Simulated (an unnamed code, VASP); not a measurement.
Two plane-wave programs on Ag

```
CELL_PARAMETERS angstrom
0.00000 2.00077 2.00077
2.00077 0.00000 2.00077
2.00077 2.00077 0.00000
ATOMIC_POSITIONS crystal
Ag 0.00000 0.00000 0.00000
```

Alike in both runs: functional LDA; k mesh 16 × 16 × 16; occupations gaussian, width 0.1 eV; no spin polarisation.

The unnamed code relaxed the structure, and its values are those at the end. VASP's run is a single point on that final structure, the one shown.

```csv
,VASP,unnamed code
version,VASP 6.6.1,unnamed code
potentials or method,"VASP PAW LDA potentials, release 64 (Ag), cutoff 520 eV","scalar-relativistic, plane waves, PAW"
valence electrons in the cell,11,19
```

The unnamed code gave:

- gap on the k mesh at the Fermi level (eV): none
- pressure (GPa): 0.0

Question: What did VASP give for the same quantities?

Answer: gap on the k mesh at the Fermi level (eV): none; pressure (GPa): 0.1.

LDA's correlation is that of Perdew and Zunger in VASP and of Perdew and Wang (1992) in the unnamed code. A gap of «none» marks a metal or a gap that the smearing closes. VASP's potentials hold 11 valence electrons a cell and the unnamed code's 19, so a difference there can come from the potentials and not from the codes.

Cost of the runs:

|  | unnamed code | VASP |
| --- | --- | --- |
| wall time | 3 s | not given |
| run on | 4 threads | 1 core |
| processor | Arm Neoverse V2 | Intel Xeon 8259CL |
| launch command | `dft run input.yaml --threads 4 --pin off --max-ram 10240MiB --backend cpu --events-out ev --progress --plain --runs-dir out` | `mpirun -np 1 vasp_std > vasp.out` |

Each time is that of a single run on a shared host, so it is rough. The unnamed code's time covers its whole relaxation, of 4 steps. The unnamed code was a development build.
